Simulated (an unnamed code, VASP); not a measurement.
Two plane-wave programs on Al3Cu2

```xyz
5
Lattice="4.0920 0.0000 0.0000 -2.0460 3.5437 0.0000 0.0000 0.0000 4.9928" Properties=species:S:1:pos:R:3 pbc="T T T"
Al    0.0000    0.0000    0.0000
Al    0.0000    2.3625    1.7471
Al    2.0460    1.1812    3.2457
Cu    0.0000    2.3625    4.1915
Cu    2.0460    1.1812    0.8013
```

Alike in both runs: task relaxation of cell and atoms; functional PBEsol; k mesh 12 × 12 × 8; occupations gaussian, width 0.1 eV; no spin polarisation.

|  | VASP | unnamed code |
| --- | --- | --- |
| version | VASP 6.6.1 | unnamed code |
| potentials or method | VASP PAW PBE potentials, release 64 (Al, Cu) | scalar-relativistic, plane waves, PAW |
| plane-wave cutoff (eV) | 600 | 420 |
| valence electrons in the cell | 31 | 47 |

```csv
,VASP,unnamed code,unnamed code less VASP
"gap on the k mesh at the Fermi level, each at its own relaxed structure (eV)",none,none,-
relaxed volume (Å³/atom),14.55,14.50,-0.052
relaxed length of the cell vector where the two differ most in proportion (Å),4.104,4.099,-0.0050
```

VASP's potentials were made for PBE, not for PBEsol. A gap of «none» marks a metal or a gap that the smearing closes. VASP's potentials hold 31 valence electrons a cell and the unnamed code's 47, so a difference there can come from the potentials and not from the codes.

Cost of the runs:

- unnamed code: 66 s of wall time on 1 thread of an Intel Xeon at 2.7 GHz, started by `dft run input.yaml --threads 1 --pin off --max-ram 2560MiB --backend cpu --events-out ev --progress --plain --runs-dir out`.

Each run was timed once on a shared host, so it is rough. The unnamed code's time covers its whole relaxation, of 5 steps. The unnamed code was a development build. These times show the scale of the cost.
